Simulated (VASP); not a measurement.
A run of VASP 6.6.1:

File INCAR:

```
PREC = Accurate ; ENCUT = 400
EDIFF = 1E-6 ; ISMEAR = 0
SIGMA = 0.1 ; LREAL = F
LASPH = T ; NELM = 120
ALGO = Normal ; ISIF = 2
LWAVE = F ; LCHARG = F
LDIPOL = T ; IDIPOL = 3
DIPOL = 0.5 0.5 0.500 ; GGA = PE
IVDW = 12 ; NBANDS = 11
GGA_COMPAT = F ; NELMDL = -8
```

The input KPOINTS:

```
regular mesh
0
Gamma
  15 15 1
```

File POSCAR:

```
Si
1.0
    3.6690000000      0.0000000000      0.0000000000
   -1.8345000000      3.1774472065      0.0000000000
    0.0000000000      0.0000000000     28.0000000000
Si
2
Direct
    0.3333333333      0.6666666667      0.5000000000
    0.6666666667      0.3333333333      0.5000000000
```

Potentials or basis: VASP PAW PBE potentials, release 64 (Si).

Launch:

```sh
$ cat potpaw_PBE.64/Si/POTCAR > POTCAR
$ mpirun -np 1 vasp_std > vasp.out
```

Hardware: 1 thread of Intel Xeon 8481C (shared host).

Estimate the wall time of this run.

It took 90 s on 1 thread of Intel Xeon 8481C, with other jobs on the host, peak memory 0.33 GiB. Counts: scf iterations 26, k points 27.
